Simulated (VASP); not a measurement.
Crystal: V3F.

```
V F
1.0
     5.24040    0.00000    0.00000
    -2.62020    4.53832    0.00000
     0.00000    0.00000    4.20623
V F
6 2
Direct
  0.83300 0.66600 0.25000
  0.16700 0.83300 0.75000
  0.33400 0.16700 0.25000
  0.16700 0.33400 0.75000
  0.83300 0.16700 0.25000
  0.66600 0.83300 0.75000
  0.33333 0.66667 0.25000
  0.66667 0.33333 0.75000
```

| Property | Result |
| --- | --- |
| Program | VASP 6.6.1 |
| Task | relaxation of cell and atoms |
| Functional | PBE |
| Potentials or basis | VASP PAW PBE potentials, release 64 (V_sv, F) |
| Cutoff | 600 eV |
| k mesh | 6 × 6 × 4 |
| Occupations | gaussian, width 0.1 eV |
| Spin | no spin polarisation |

At the start: pressure 4.7 GPa; volume 12.50 Å³/atom.

Question: How do energy, volume and symmetry change on relaxing?

Answer: Over 8 steps the energy falls by 58.9 meV/atom and the volume is 13.34 Å³/atom (+6.7 %); space group P6_3/mmc (No. 194, to 0.1 Å) before and after.

Step by step:
| step | energy change (eV) | largest force (eV/Å) | pressure (GPa) | volume (Å³) |
| --- | --- | --- | --- | --- |
| 1 | 0.0000 | 1.1253 | 4.67 | 100.04 |
| 2 | -0.3415 | 0.6821 | -1.43 | 105.41 |
| 3 | -0.3958 | 0.4685 | -3.91 | 108.69 |
| 4 | -0.4326 | 0.3770 | 3.13 | 105.15 |
| 5 | -0.4654 | 0.0049 | 0.08 | 106.53 |
| 6 | -0.4653 | 0.0086 | 0.19 | 106.49 |
| 7 | -0.4687 | 0.0117 | 0.17 | 106.61 |
| 8 | -0.4712 | 0.0166 | 0.16 | 106.75 |

Final structure:
```
V F
1.0
     5.36531    0.00000    0.00000
    -2.68265    4.64649    0.00000
     0.00000    0.00000    4.28182
V F
6 2
Direct
  0.84587 0.69175 0.25000
  0.15413 0.84587 0.75000
  0.30825 0.15413 0.25000
  0.15413 0.30825 0.75000
  0.84587 0.15413 0.25000
  0.69175 0.84587 0.75000
  0.33333 0.66667 0.25000
  0.66667 0.33333 0.75000
```

Caveat: the k points lie up to 0.37 Å⁻¹ apart in the final cell; the run has no spin polarisation.

Timing: the PBE cell relaxation behind this (8 atoms in its input) took 27 min of wall time on one MPI rank of virtual AMD Turin. The command was `mpirun -np 1 vasp_std > vasp.out`. The host was shared, so the time is rough.
